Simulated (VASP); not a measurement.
Input of a VASP 6.6.1 run:

File INCAR:

```
SYSTEM = Al
PREC = Accurate
ENCUT = 520
EDIFF = 1E-6
ISMEAR = 0
SIGMA = 0.1
LREAL = .FALSE.
LASPH = .TRUE.
NELM = 80
ALGO = Normal
ISIF = 2
LWAVE = .FALSE.
LCHARG = .TRUE.
LDIPOL = .TRUE.
IDIPOL = 3
DIPOL = 0.5 0.5 0.330
LELF = .TRUE.
LVHAR = .TRUE.
LVACPOTAV = .TRUE.
NBANDS = 32
```

Contents of KPOINTS:

```
regular mesh
0
G
  6 6 1
  0 0 0
```

Contents of POSCAR:

```
Al
1.0
    5.6336864727      0.0000000000      0.0000000000
   -2.8168432363      4.8789156023      0.0000000000
    0.0000000000      0.0000000000     20.0321727095
Al
13
Direct
    0.3333333333      0.1666666667      0.1996787896
    0.3333333333      0.6666666666      0.1996787896
    0.8333333333      0.1666666666      0.1996787896
    0.8333333333      0.6666666666      0.1996787896
    0.1666666667      0.3333333334      0.3128097176
    0.1666666667      0.8333333333      0.3128097176
    0.6666666667      0.3333333333      0.3128097176
    0.6666666667      0.8333333333      0.3128097176
    0.0000000000      0.0000000000      0.4259234799
    0.0000000000      0.5000000000      0.4259234799
    0.5000000000      0.0000000000      0.4259234799
    0.5000000000      0.5000000000      0.4259234799
    0.0000000000      0.2500000000      0.5358259302
```

Potentials or basis: VASP PAW LDA potentials, release 64 (Al).

Command:

```bash
$ cat potpaw_LDA.64/Al/POTCAR > POTCAR
$ mpirun -np 1 vasp_std > vasp.out
```

(1) Estimate the largest force.

(2) What does it give for the band gap on the k mesh?

Results:

(1) 0.366 eV/Å.

(2) zero (an odd number of electrons rules out a gap without spin polarisation).

The LDA single point behind this (13 atoms in its input) needed 9.2 min of wall time on one MPI rank of Intel Xeon Platinum 8259CL (Skylake/Cascade Lake). The host was shared, so the time is rough.
